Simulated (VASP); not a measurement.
A run of VASP 6.6.1 is set up as follows.

INCAR

```
ALGO = Normal
EDIFF = 1E-8
ENCUT = 520
GGA = PE
ISIF = 2
ISMEAR = -1
LASPH = True
LCHARG = False
LEFG = True
LREAL = False
LWAVE = False
NBANDS = 12
NELM = 80
PREC = Accurate
SIGMA = 0.05
```

The input KPOINTS:

```
k-points
0
Gamma
  16 16 16
```

POSCAR

```
Zr
1.0
   -1.8167438380      1.8167438380      1.8167438380
    1.8167438380     -1.8167438380      1.8167438380
    1.8167438380      1.8167438380     -1.8167438380
Zr
1
Direct
    0.0000000000      0.0000000000      0.0000000000
```

Potentials or basis: VASP PAW PBE potentials, release 64 (Zr_sv).

Command:

```console
$ cat potpaw_PBE.64/Zr_sv/POTCAR > POTCAR
$ mpirun -np 1 vasp_std > vasp.out
```

(1) Estimate the pressure.

(2) Estimate the band gap on the k mesh.

Answers

(1) -4.0 GPa.

(2) zero (band 6 reaches 9.49 eV, above the bottom of band 7 at 7.69 eV).

Caveat: without QUAD_EFG the Cq values of the log hold for a quadrupole moment of 1 mb, not for the nuclei.

Run time: the VASP run behind this took 33 s on one MPI rank of Intel Xeon Platinum 8375C (Ice Lake). The host was shared with other jobs, which can slow a run.
